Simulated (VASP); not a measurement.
# Si (P6_3/mmc) in VASP: notebook, part 2 of 2

VASP 6.6.1. The steps go on from the part before.

**3. Single point, r2SCAN (strained cell)**

POSCAR reads:

```
Si
1.0
    3.8349530958      0.0000000000      0.0000000000
   -1.9174765479      3.3211668033      0.0000000000
    0.0000000000      0.0000000000      6.2781347470
Si
4
Direct
    0.3333333333      0.6666666667     -0.0005985421
    0.6666666667      0.3333333333      0.4994014579
    0.3333333333      0.6666666667      0.3745985421
    0.6666666667      0.3333333333      0.8745985421
```

INCAR.step1 reads:

```
ALGO = Normal ; EDIFF = 1E-5
ENCUT = 550 ; GGA = PE
GGA_COMPAT = F ; ISMEAR = 0
LASPH = T ; LCHARG = F
LREAL = F ; LWAVE = T
NBANDS = 16 ; NELM = 120
PREC = Accurate ; SIGMA = 0.02
```

INCAR.step2 reads:

```
ALGO = Normal ; EDIFF = 1E-6
ENCUT = 550 ; GGA_COMPAT = F
ISIF = 2 ; ISMEAR = 0
ISTART = 1 ; LASPH = T
LCHARG = T ; LELF = T
LMIXTAU = T ; LREAL = F
LVHAR = T ; LWAVE = F
METAGGA = R2SCAN ; NBANDS = 16
NELM = 120 ; PREC = Accurate
SIGMA = 0.02
```

KPOINTS reads:

```
k-points
0
Gamma
  9 9 4
```

Potentials or basis: VASP PAW PBE potentials, release 64 (Si).

On the command line:

```bash
cat potpaw_PBE.64/Si/POTCAR > POTCAR
cp INCAR.step1 INCAR
mpirun -np 1 vasp_std > vasp.out
cp INCAR.step2 INCAR
mpirun -np 1 vasp_std > vasp.out
```

OUTCAR:

```text
EDIFF = 1E-6
   ENCUT = 550
   ISIF = 2
   ISMEAR = 0
   ISTART = 1
   LASPH = T
   LREAL = F
   METAGGA = R2SCAN
   NELM = 120
   PREC = Accurate

 ion  position               nearest neighbor table
   1  0.333  0.667  0.999-   4 2.35   4 2.35   4 2.35   3 2.36
   2  0.667  0.333  0.499-   3 2.35   3 2.35   3 2.35   4 2.36
   3  0.333  0.667  0.375-   2 2.35   2 2.35   2 2.35   1 2.36
   4  0.667  0.333  0.875-   1 2.35   1 2.35   1 2.35   2 2.36

  LATTYP: Found a hexagonal cell.
 ALAT       =     3.8349530958
 C/A-ratio  =     1.6370825380

  Lattice vectors:

 A1 = (   3.8349530958,   0.0000000000,   0.0000000000)
 A2 = (  -1.9174765479,   3.3211668033,   0.0000000000)
 A3 = (   0.0000000000,   0.0000000000,   6.2781347470)

Analysis of symmetry for initial positions (statically):
=====================================================================
 Subroutine PRICEL returns:
 Original cell was already a primitive cell.

 Routine SETGRP: Setting up the symmetry group for a
 hexagonal supercell.

 Subroutine GETGRP returns: Found 24 space group operations
 (whereof  6 operations were pure point group operations)
 out of a pool of 24 trial point group operations.

The static configuration has the point symmetry C_3v.
 The point group associated with its full space group is D_6h.

Analysis of symmetry for dynamics (positions and initial velocities):
=====================================================================
 Subroutine PRICEL returns:
 Original cell was already a primitive cell.

 Routine SETGRP: Setting up the symmetry group for a
 hexagonal supercell.

 Subroutine GETGRP returns: Found 24 space group operations
 (whereof  6 operations were pure point group operations)
[... 123 lines left out ...]
   EFERMI_NEDOS =   21; number of points for ismear=-14 and -15
   IALGO  =     38    algorithm
   IMIX   =      4    mixing-type and parameters
     AMIX     =   0.40;   BMIX     =  1.00
     AMIX_MAG =   1.60;   BMIX_MAG =  1.00
  volume/ion in A,a.u.               =      19.99       134.90
  Fermi-wavevector in a.u.,A,eV,Ry     =   0.957534  1.809478 12.474802  0.916872
  Thomas-Fermi vector in A             =   2.086561
   LORBIT       =      0    0 simple, 1 ext, 2 COOP (PROOUT), +10 PAW based schemes
   METAGGA = R2SCAN    functional components
   LHFCALC =     F    Hartree Fock is set to
   AEXX    =    0.0000 exact exchange contribution
   IVDW    =     0    specifies the selected vdW correction
   LEPSILON=     F    determine dielectric tensor
   LRPA    =     F    only Hartree local field effects (RPA)
 non-spin polarized calculation
 Gauss-broadening in eV      SIGMA  =   0.02
  energy-cutoff  :      550.00
  volume of cell :       79.96
 maximum number of plane-waves:      2370
 NGX is ok and might be reduce to    30

 number of electron      16.0000000 magnetization

 Free energy of the ion-electron system (eV)
  ---------------------------------------------------
  ext. energy  EPLUGINS =         0.00000000
  ---------------------------------------------------
  free energy    TOTEN  =       -35.04334323 eV

  energy without entropy =      -35.04334323  energy(sigma->0) =      -35.04334323

 E-fermi :   6.1534     XC(G=0):  -9.8564

 val. band max:        6.0055696323   @ k =   0.0000   0.0000   0.0000
 cond. band min:       6.6138794604   @ k =   0.4444  -0.0000   0.0000
 fundamental gap:      0.6083098281
 Fermi energy:         6.1534194565

 k-point     1 :       0.0000    0.0000    0.0000
  band No.  band energies     occupation
      1      -6.7985      2.00000
      2      -4.3245      2.00000
      3      -1.5219      2.00000
      4       4.3422      2.00000
      5       4.3422      2.00000
      6       5.7099      2.00000
[... 433 lines left out ...]
      3      -1.3004      2.00000
      4      -1.3004      2.00000
      5       0.7570      2.00000
      6       2.0826      2.00000
[... 8 lines left out ...]
     15      13.2096      0.00000
     16      13.3107      0.00000

 [... further k-points ...]

------------------------ aborting loop because EDIFF is reached ----------------------------------------

  FORCE on cell =-STRESS in cart. coord.  units (eV):
  Direction    XX          YY          ZZ          XY          YZ          ZX
  --------------------------------------------------------------------------------------
  -------------------------------------------------------------------------------------
  Total       -0.0202898     -0.0202898      0.9947176      0.0000000      0.0000000      0.0000000
  in kB       -0.4065442     -0.4065442     19.9309972      0.0000000      0.0000000      0.0000000
  external PRESSURE =       6.3726363 kB  Pullay stress =       0.0000000 kB

 VOLUME and BASIS-vectors are now :
 -----------------------------------------------------------------------------
  energy-cutoff  :      550.00
  volume of cell :       79.96
      direct lattice vectors                 reciprocal lattice vectors
     3.834953096  0.000000000  0.000000000     0.260759382  0.150549500  0.000000000
    -1.917476548  3.321166803  0.000000000     0.000000000  0.301098999  0.000000000
     0.000000000  0.000000000  6.278134747     0.000000000  0.000000000  0.159282978

 POSITION                                       TOTAL-FORCE (eV/Angst)
 -----------------------------------------------------------------------------------
     -0.00000      2.21411      6.27438        -0.000000      0.000000     -0.000243
      1.91748      1.10706      3.13531         0.000000      0.000000     -0.000243
     -0.00000      2.21411      2.35178         0.000000     -0.000000      0.000243
      1.91748      1.10706      5.49085        -0.000000     -0.000000      0.000243
 -----------------------------------------------------------------------------------
    total drift:                               -0.000000      0.000000      0.000389

  FREE ENERGIE OF THE ION-ELECTRON SYSTEM (eV)
  ---------------------------------------------------
  free  energy   TOTEN  =       -35.0433432330 eV

  energy  without entropy=      -35.0433432330  energy(sigma->0) =      -35.04334323
```

Run time: 2.2 min. Hardware: 1 thread of Intel Xeon 8481C, shared host; peak memory 0.21 GiB.

Results:

```
Free energy            : -35.0433 eV
Pressure               : 0.6 GPa
Band gap on the k mesh : 0.61 eV (least direct gap 1.29 eV)
```

Caveat: the cell differs from its parent crystal (strained cell); the PAW data sets were made with another functional, which shifts forces and pressure a little. A k mesh can miss the band edges.
